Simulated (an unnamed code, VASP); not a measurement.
## One calculation of KPt, two programs

```
CELL_PARAMETERS angstrom
3.89449 0.00000 0.00000
0.00000 3.89449 0.00000
0.00000 0.00000 3.89449
ATOMIC_POSITIONS crystal
Pt 0.00000 0.00000 0.00000
K 0.50000 0.50000 0.50000
```

Alike in both runs: task single point; functional r2SCAN; k mesh 9 × 9 × 9; no spin polarisation.

|  | VASP | unnamed code |
| --- | --- | --- |
| version | VASP 6.6.1 | unnamed code |
| potentials or method | VASP PAW PBE potentials, release 64 (Pt, K_sv) | PAW plane waves |
| plane-wave cutoff (eV) | 550 | 500 |
| occupations | fermi-dirac, width 0.1 eV | fermi-dirac |
| valence electrons in the cell | 19 | 27 |

|  | VASP | unnamed code | unnamed code less VASP |
| --- | --- | --- | --- |
| pressure (GPa) | -3.9 | -4.0 | -0.06 |

VASP's potentials were made for PBE, not for r2SCAN. VASP's potentials hold 19 valence electrons a cell and the unnamed code's 27, so a difference there can come from the potentials and not from the codes.

Spin-orbit coupling is off throughout.
